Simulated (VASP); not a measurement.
# Tm2GeF2 (I4/mmm) in VASP: further runs

Tm2GeF2 is run at these levels: PBE; tasks: single point, relaxation of cell and atoms.

Program: VASP 6.6.1. These are calculated values, not measurements. Logs are shortened: lines on timing, memory, paths and dates and some standing lists are left out, and cuts for length are marked.

## (1) The cell of the first run

Symmetry: I4/mmm, No. 139, tetragonal system. Conventional cell: a = 4.554 Å, b = 4.554 Å, c = 8.428 Å, α = 90.00°, β = 90.00°, γ = 90.00°. Tm (site symmetry -4m2) has 4 F at 2.40 Å and 4 Ge at 3.10 Å and 4 Tm at 3.22 Å within 3.3 Å. Ge (site symmetry 4/mmm) has 10 F at 2.87 to 3.49 Å and 8 Tm at 3.10 Å within 3.8 Å. F (site symmetry 4mm) has 4 Tm at 2.40 Å and 1 F at 2.69 Å and 1 Ge at 2.87 Å within 3.2 Å.

The cell was generated, and may not be a known phase.

## (2) Single point, PBE

Contents of INCAR:

```
ALGO = Normal
EDIFF = 1E-6
ENCUT = 600
GGA = PE
GGA_COMPAT = False
ISIF = 2
ISMEAR = 0
LASPH = True
LCHARG = False
LMAXMIX = 6
LREAL = False
LWAVE = False
NBANDS = 31
NELM = 200
PREC = Accurate
SIGMA = 0.15
```

Contents of KPOINTS:

```
k-points
0
Gamma
  4 4 4
```

Contents of POSCAR:

```
Tm2GeF2
1.0
   -2.2770136925      2.2770136925      4.2139107705
    2.2770136925     -2.2770136925      4.2139107705
    2.2770136925      2.2770136925     -4.2139107705
Tm Ge F
2 1 2
Direct
    0.7500000000      0.2500000000      0.5000000000
    0.2500000000      0.7500000000      0.5000000000
    0.0000000000      0.0000000000      0.0000000000
    0.3406664533      0.3406664533      0.0000000000
    0.6593335467      0.6593335467      0.0000000000
```

Potentials or basis: VASP PAW PBE potentials, release 64 (Tm_3, Ge_d, F), 4f in core.

Run with:

```sh
$ cat potpaw_PBE.64/Tm_3/POTCAR potpaw_PBE.64/Ge_d/POTCAR potpaw_PBE.64/F/POTCAR > POTCAR
$ mpirun -np 1 vasp_std > vasp.out
```

OUTCAR:

```text
EDIFF = 1E-6
   ENCUT = 600
   GGA = PE
   ISIF = 2
   ISMEAR = 0
   LASPH = True
   LREAL = False
   NELM = 200
   PREC = Accurate

 ion  position               nearest neighbor table
   1  0.750  0.250  0.500-   4 2.40   5 2.40   4 2.40   5 2.40   3 3.10   3 3.10   3 3.10   3 3.10
                             2 3.22   2 3.22   2 3.22   2 3.22
   2  0.250  0.750  0.500-   4 2.40   5 2.40   4 2.40   5 2.40   3 3.10   3 3.10   3 3.10   3 3.10
                             1 3.22   1 3.22   1 3.22   1 3.22
   3  0.000  0.000  0.000-   1 3.10   2 3.10   1 3.10   2 3.10   1 3.10   2 3.10   1 3.10   2 3.10

   4  0.341  0.341  0.000-   1 2.40   2 2.40   2 2.40   1 2.40
   5  0.659  0.659  0.000-   2 2.40   1 2.40   1 2.40   2 2.40

  LATTYP: Found a body centered tetragonal cell.
 ALAT       =     4.5540273850
 C/A-ratio  =     1.8506304044

  Lattice vectors:

 A1 = (  -2.2770136925,   2.2770136925,   4.2139107705)
 A2 = (   2.2770136925,  -2.2770136925,   4.2139107705)
 A3 = (   2.2770136925,   2.2770136925,  -4.2139107705)

Analysis of symmetry for initial positions (statically):
=====================================================================
 Subroutine PRICEL returns:
 Original cell was already a primitive cell.

 Routine SETGRP: Setting up the symmetry group for a
 body centered tetragonal supercell.

 Subroutine GETGRP returns: Found 16 space group operations
 (whereof 16 operations were pure point group operations)
 out of a pool of 16 trial point group operations.

The static configuration has the point symmetry D_4h.

Analysis of symmetry for dynamics (positions and initial velocities):
=====================================================================
 Subroutine PRICEL returns:
 Original cell was already a primitive cell.

 Routine SETGRP: Setting up the symmetry group for a
 body centered tetragonal supercell.

 Subroutine GETGRP returns: Found 16 space group operations
 (whereof 16 operations were pure point group operations)
 out of a pool of 16 trial point group operations.

The dynamic configuration has the point symmetry D_4h.

 Subroutine INISYM returns: Found 16 space group operations
 (whereof 16 operations are pure point group operations),
 and found     1 'primitive' translations

----------------------------------------------------------------------------------------

                                     Primitive cell

  volume of cell :      87.3930

  direct lattice vectors                    reciprocal lattice vectors
    -2.277013693  2.277013693  4.213910771     0.000000000  0.219585856  0.118654624
     2.277013693 -2.277013693  4.213910771     0.219585856  0.000000000  0.118654624
     2.277013693  2.277013693 -4.213910771     0.219585856  0.219585856  0.000000000

  length of vectors
     5.303454223  5.303454223  5.303454223     0.249593405  0.249593405  0.310541295

  position of ions in fractional coordinates (direct lattice)
     0.750000000  0.250000000  0.500000000
     0.250000000  0.750000000  0.500000000
     0.000000000  0.000000000  0.000000000
     0.340666453  0.340666453  0.000000000
     0.659333547  0.659333547  0.000000000

  ion indices of the primitive-cell ions
   primitive index   ion index
                 1           1
                 2           2
                 3           3
                 4           4
                 5           5

----------------------------------------------------------------------------------------

 KPOINTS: k-points

Automatic generation of k-mesh.
 Grid dimensions read from file:
 generate k-points for:    4    4    4

 Generating k-lattice:

  Cartesian coordinates                     Fractional coordinates (reciprocal lattice)
     0.000000000  0.054896464  0.029663656     0.250000000 -0.000000000  0.000000000
     0.054896464  0.000000000  0.029663656    -0.000000000  0.250000000  0.000000000
     0.054896464  0.054896464  0.000000000     0.000000000  0.000000000  0.250000000

  Length of vectors
     0.062398351  0.062398351  0.077635324

  Shift w.r.t. Gamma in fractional coordinates (k-lattice)
     0.000000000  0.000000000  0.000000000

 Subroutine IBZKPT returns following result:
 ===========================================

 Found     13 irreducible k-points:

 Following reciprocal coordinates:
            Coordinates               Weight
  0.000000  0.000000  0.000000      1.000000
  0.250000 -0.000000  0.000000      8.000000
  0.500000 -0.000000  0.000000      4.000000
  0.250000  0.250000  0.000000      8.000000
  0.500000  0.250000  0.000000     16.000000
 -0.250000  0.250000  0.000000      4.000000
  0.500000  0.500000  0.000000      2.000000
  0.250000  0.250000  0.250000      2.000000
 -0.250000  0.250000  0.250000      4.000000
  0.500000  0.500000  0.250000      4.000000
 -0.250000  0.500000  0.250000      8.000000
 -0.250000 -0.250000  0.250000      2.000000
  0.500000  0.500000  0.500000      1.000000
   k-points           NKPTS =     13   k-points in BZ     NKDIM =     13   number of bands    NBANDS=     31
   number of dos      NEDOS =    301   number of ions     NIONS =      5
   total plane-waves  NPLWV =  74088
   dimension x,y,z NGX =    42 NGY =   42 NGZ =   42
   dimension x,y,z NGXF=    84 NGYF=   84 NGZF=   84
   ions per type =               2   1   2
   NGX,Y,Z   is equivalent  to a cutoff of  13.17, 13.17, 13.17 a.u.
   NGXF,Y,Z  is equivalent  to a cutoff of  26.33, 26.33, 26.33 a.u.
 SYSTEM =  unknown system
   PREC   = accura    normal or accurate (medium, high low for compatibility)
   ISTART =      0    job   : 0-new  1-cont  2-samecut
   ICHARG =      2    charge: 1-file 2-atom 10-const
   ISPIN  =      1    spin polarized calculation?
   LNONCOLLINEAR =      F non collinear calculations
   LSORBIT =      F    spin-orbit coupling
   LASPH  =      T    aspherical Exc in radial PAW
   ENCUT  =  600.0 eV  44.10 Ry    6.64 a.u.  10.59 10.59 10.59*2*pi/ulx,y,z
   NELM   =    200;   NELMIN=  2; NELMDL= -5     # of ELM steps
   EDIFF  = 0.1E-05   stopping-criterion for ELM
   LREAL  =      F    real-space projection
[... 7 lines left out ...]
   TEBEG  =    0.0;   TEEND  =   0.0 temperature during run
   PSTRESS=    0.0 pullay stress
   NELECT =      46.0000    total number of electrons
   NUPDOWN=      -1.0000    fix difference up-down
   EMIN   =  10.00;   EMAX   =-10.00  energy-range for DOS
   EFERMI =   0.00;   METHOD = LEGACY
   ISMEAR =     0;   SIGMA  =   0.15  broadening in eV -4-tet -1-fermi 0-gaus
   EFERMI_NEDOS =   21; number of points for ismear=-14 and -15
   IALGO  =     38    algorithm
   IMIX   =      4    mixing-type and parameters
     AMIX     =   0.40;   BMIX     =  1.00
     AMIX_MAG =   1.60;   BMIX_MAG =  1.00
  volume/ion in A,a.u.               =      17.48       117.95
  Fermi-wavevector in a.u.,A,eV,Ry     =   1.321809  2.497856 23.771799  1.747178
  Thomas-Fermi vector in A             =   2.451535
   LORBIT       =      0    0 simple, 1 ext, 2 COOP (PROOUT), +10 PAW based schemes
   GGA     = PE    functional components
   LHFCALC =     F    Hartree Fock is set to
   AEXX    =    0.0000 exact exchange contribution
   IVDW    =     0    specifies the selected vdW correction
   LEPSILON=     F    determine dielectric tensor
   LRPA    =     F    only Hartree local field effects (RPA)
 non-spin polarized calculation
 Gauss-broadening in eV      SIGMA  =   0.15
  energy-cutoff  :      600.00
  volume of cell :       87.39
 maximum number of plane-waves:      2932
   NGX = 21   NGY = 21   NGZ = 21

 number of electron      45.9999989 magnetization

 Free energy of the ion-electron system (eV)
  ---------------------------------------------------
  ext. energy  EPLUGINS =         0.00000000
  ---------------------------------------------------
  free energy    TOTEN  =       -27.18003747 eV

  energy without entropy =      -27.17179129  energy(sigma->0) =      -27.17591438

 E-fermi :   3.9834     XC(G=0): -10.5889

 val. band max:        3.8815158375   @ k =   0.5000   0.5000   0.2500
 cond. band min:       4.0708958370   @ k =   0.0000   0.0000   0.0000
 fundamental gap:      0.1893799995
 Fermi energy:         3.9833890985

 k-point     1 :       0.0000    0.0000    0.0000
  band No.  band energies     occupation
      1     -22.2421      2.00000
      2     -22.2421      2.00000
      3     -22.0959      2.00000
      4     -21.6782      2.00000
      5     -21.6782      2.00000
      6     -21.6628      2.00000
[... 23 lines left out ...]
     30       9.3630      0.00000
     31       9.6218      0.00000

 k-point     2 :       0.2500   -0.0000    0.0000
  band No.  band energies     occupation
      1     -22.5206      2.00000
      2     -22.2061      2.00000
      3     -22.1628      2.00000
      4     -21.8712      2.00000
      5     -21.7642      2.00000
      6     -21.6805      2.00000
[... 23 lines left out ...]
     30       9.4750      0.00000
     31       9.5811      0.00000

 k-point     3 :       0.5000   -0.0000    0.0000
  band No.  band energies     occupation
      1     -22.5940      2.00000
      2     -22.5582      2.00000
      3     -21.9681      2.00000
      4     -21.9656      2.00000
      5     -21.7434      2.00000
      6     -21.7394      2.00000
[... 23 lines left out ...]
     30       8.6218      0.00000
     31       8.7006      0.00000

 k-point     4 :       0.2500    0.2500    0.0000
  band No.  band energies     occupation
      1     -22.7910      2.00000
      2     -22.5723      2.00000
      3     -21.9289      2.00000
      4     -21.8308      2.00000
      5     -21.6848      2.00000
      6     -21.6354      2.00000
[... 261 lines left out ...]
     30       9.0571      0.00000
     31       9.2508      0.00000

 k-point    12 :      -0.2500   -0.2500    0.2500
  band No.  band energies     occupation
      1     -22.2431      2.00000
      2     -22.2431      2.00000
      3     -22.1380      2.00000
      4     -21.6778      2.00000
      5     -21.6778      2.00000
      6     -21.6438      2.00000
[... 23 lines left out ...]
     30       8.9750      0.00000
     31       9.5197      0.00000

 k-point    13 :       0.5000    0.5000    0.5000
  band No.  band energies     occupation
      1     -22.2441      2.00000
      2     -22.2441      2.00000
      3     -22.1772      2.00000
      4     -21.6774      2.00000
      5     -21.6774      2.00000
      6     -21.6247      2.00000
[... 23 lines left out ...]
     30       9.5561      0.00000
     31       9.5564      0.00000

------------------------ aborting loop because EDIFF is reached ----------------------------------------

  FORCE on cell =-STRESS in cart. coord.  units (eV):
  Direction    XX          YY          ZZ          XY          YZ          ZX
  --------------------------------------------------------------------------------------
  -------------------------------------------------------------------------------------
  Total        0.1918635      0.1918635      0.2354280      0.0000000      0.0000000      0.0000000
  in kB        3.5174363      3.5174363      4.3161063      0.0000000      0.0000000      0.0000000
  external PRESSURE =       3.7836596 kB  Pullay stress =       0.0000000 kB

 VOLUME and BASIS-vectors are now :
 -----------------------------------------------------------------------------
  energy-cutoff  :      600.00
  volume of cell :       87.39
      direct lattice vectors                 reciprocal lattice vectors
    -2.277013693  2.277013693  4.213910771     0.000000000  0.219585856  0.118654624
     2.277013693 -2.277013693  4.213910771     0.219585856  0.000000000  0.118654624
     2.277013693  2.277013693 -4.213910771     0.219585856  0.219585856  0.000000000

 POSITION                                       TOTAL-FORCE (eV/Angst)
 -----------------------------------------------------------------------------------
      0.00000      2.27701      2.10696         0.000000      0.000000      0.000000
      2.27701      0.00000      2.10696         0.000000      0.000000     -0.000000
      0.00000      0.00000      0.00000         0.000000      0.000000      0.000000
      0.00000      0.00000      2.87108         0.000000      0.000000     -0.016822
      0.00000      0.00000      5.55675        -0.000000     -0.000000      0.016822
 -----------------------------------------------------------------------------------
    total drift:                                0.000000      0.000000     -0.000000

  FREE ENERGIE OF THE ION-ELECTRON SYSTEM (eV)
  ---------------------------------------------------
  free  energy   TOTEN  =       -27.1800374663 eV

  energy  without entropy=      -27.1717912894  energy(sigma->0) =      -27.17591438
```

It took 42 s on 1 thread of Intel Xeon 6975P-C (Granite Rapids), shared host; peak memory 0.28 GiB.

What came out:

| Property | Result |
| --- | --- |
| Free energy | -27.1800 eV |
| Pressure | 0.4 GPa |
| Largest force | 0.017 eV/Å |
| Band gap on the k mesh | zero (bands 23 and 24 overlap by 0.73 eV) |

Forces in eV/Å, atoms in the order of the input:
```
Tm   0.000  0.000  0.000
Tm   0.000  0.000  0.000
Ge   0.000  0.000  0.000
F    0.000  0.000 -0.017
F    0.000  0.000  0.017
```

Caveat: the k points lie up to 0.39 Å⁻¹ apart, too coarse for converged energies and pressures of a metal; spin-orbit coupling is left out, which moves the levels of the heavy elements; the 4f electrons are frozen in the core, so they carry no moment and show no levels; the run has no spin polarisation. Spin polarisation is off, so any magnetic state and its effect on volume and gap are missing.

## (3) Relaxation of cell and atoms, PBE

This run uses another cell than the first one, of 21.36 Å³/atom.

Contents of INCAR:

```
  ALGO = Normal
  EDIFF = 1E-7
  EDIFFG = -0.08
  ENCUT = 600
  GGA = PE
  GGA_COMPAT = F
  IBRION = 2
  ISIF = 3
  ISMEAR = 0
  LASPH = T
  LCHARG = F
  LMAXMIX = 6
  LREAL = F
  LWAVE = F
  NELM = 200
  NELMIN = 4
  NSW = 36
  PREC = Accurate
  SIGMA = 0.15
```

Contents of KPOINTS:

```
k-points
0
Gamma
  3 3 3
```

Contents of POSCAR:

```
Tm2GeF2
1.0
   -2.9670427000      2.9670427000      3.0323417500
    2.9670427000     -2.9670427000      3.0323417500
    2.9670427000      2.9670427000     -3.0323417500
Tm Ge F
2 1 2
Direct
    0.5000000000      0.0000000000      0.5000000000
    0.0000000000      0.5000000000      0.5000000000
    0.5000000000      0.5000000000      0.0000000000
    0.0911615200      0.0911615200      0.0000000000
    0.9088384800      0.9088384800      0.0000000000
```

Potentials or basis: VASP PAW PBE potentials, release 64 (Tm_3, Ge_d, F), 4f in core.

Run with:

```sh
$ cat potpaw_PBE.64/Tm_3/POTCAR potpaw_PBE.64/Ge_d/POTCAR potpaw_PBE.64/F/POTCAR > POTCAR
$ mpirun -np 1 vasp_std > vasp.out
```

Wall time 8.7 min (1 thread of Intel Xeon 6975P-C (Granite Rapids), shared host); peak memory 0.29 GiB.

It converged, with:

```yaml
Free_energy: -23.5181 eV
Relaxed_volume: 21.64 Å³/atom
Relaxed_cell: a = 5.486 Å, b = 5.486 Å, c = 5.486 Å, α = 124.28°, β = 124.28°, γ = 82.73°
Space_group_after_relaxing_to_0.1_Å: I4/mmm (No. 139)
Pressure_after_relaxing: 0.1 GPa
Largest_force_after_relaxing: 0.017 eV/Å
Band_gap_on_the_k_mesh: zero (bands 23 and 24 overlap by 0.43 eV)
```

Forces in eV/Å, atoms in the order of the input:
```
Tm   0.000  0.000  0.000
Tm   0.000  0.000  0.000
Ge   0.000  0.000  0.000
F    0.000  0.000  0.017
F    0.000  0.000 -0.017
```

Stress tensor (GPa, compression positive):
```
0.19 0.00 0.00
0.00 0.19 0.00
0.00 0.00 0.04
```

Final structure:
```cif
data_structure
_symmetry_space_group_name_H-M 'P 1'
_symmetry_Int_Tables_number 1
_cell_length_a 5.4856
_cell_length_b 5.4856
_cell_length_c 5.4856
_cell_angle_alpha 124.283
_cell_angle_beta 124.283
_cell_angle_gamma 82.729
_cell_volume 108.21
loop_
_atom_site_label
_atom_site_type_symbol
_atom_site_fract_x
_atom_site_fract_y
_atom_site_fract_z
_atom_site_occupancy
Tm1 Tm 0.50000 0.00000 0.50000 1
Tm2 Tm 0.00000 0.50000 0.50000 1
Ge1 Ge 0.50000 0.50000 0.00000 1
F1 F 0.13907 0.13907 0.00000 1
F2 F 0.86093 0.86093 0.00000 1
```

Levels at points of the mesh, in eV from the Fermi level:
| k point | band 20 | band 21 | band 22 | band 23 | band 24 | band 25 | band 26 | band 27 |
| --- | --- | --- | --- | --- | --- | --- | --- | --- |
| (0.00, 0.00, 0.00) | -3.61 | -1.03 | -0.45 | 0.37 | 0.37 | 0.86 | 1.15 | 1.15 |

Caveat: the k points lie up to 0.48 Å⁻¹ apart in the final cell; the standard files for N, O and F lose accuracy on very short bonds; spin-orbit coupling is left out, which moves the levels of the heavy elements; the 4f electrons are frozen in the core, so they carry no moment and show no levels; the run has no spin polarisation. With open d or f shells a metallic result of PBE can be an artefact of self-interaction; +U or a hybrid may open a gap.

The gap in the log of VASP goes by the Fermi energy; the results here count the filled bands.